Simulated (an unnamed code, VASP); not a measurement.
**SnSO in VASP and in the unnamed code**

```
Sn O S
1.0
     3.42727    0.00000    0.00000
    -1.71363    2.96810    0.00000
     0.00000    0.00000   29.11079
Sn O S
1 1 1
Direct
  0.00000 0.00000 0.31604
  0.33333 0.66667 0.34767
  0.66667 0.33333 0.26378
```

Alike in both runs: task single point; functional r2SCAN; k mesh 12 × 12 × 1; no spin polarisation.

|  | VASP | unnamed code |
| --- | --- | --- |
| version | VASP 6.6.1 | unnamed code |
| potentials or method | VASP PAW PBE potentials, release 64 (Sn_d, O, S) | plane waves, PAW |
| plane-wave cutoff (eV) | 520 | 500 |
| occupations | gaussian, width 0.01 eV | fixed |
| valence electrons in the cell | 26 | 26 |

VASP gave:

* gap on the k mesh at the Fermi level (eV): 1.25
* rms of the force components (eV/Å): 0.041

**Question.** What did the unnamed code give for the same quantities?

**Answer.** gap on the k mesh at the Fermi level (eV): 1.27; rms of the force components (eV/Å): 0.000.

VASP's potentials were made for PBE, not for r2SCAN. Atom by atom the forces differ by 0.041 eV/Å (rms over components). The unnamed code's warnings: xc potential rough in thin density.

Run times:

|  | VASP | unnamed code |
| --- | --- | --- |
| wall time | not given | 13 s |
| run on | 1 core | 2 threads |
| processor | Intel Xeon Platinum 8259CL (Skylake/Cascade Lake) | AMD EPYC 7R13 (Zen 3) |
| launch command | `mpirun -np 1 vasp_std > vasp.out` | `dft run input.yaml --threads 2 --pin off --max-ram 20275MiB --backend cpu --events-out ev --progress --plain --runs-dir out` |

Each time is that of a single run on a shared host, so it is rough. A time includes anything else that the run computed. The unnamed code was a development build.
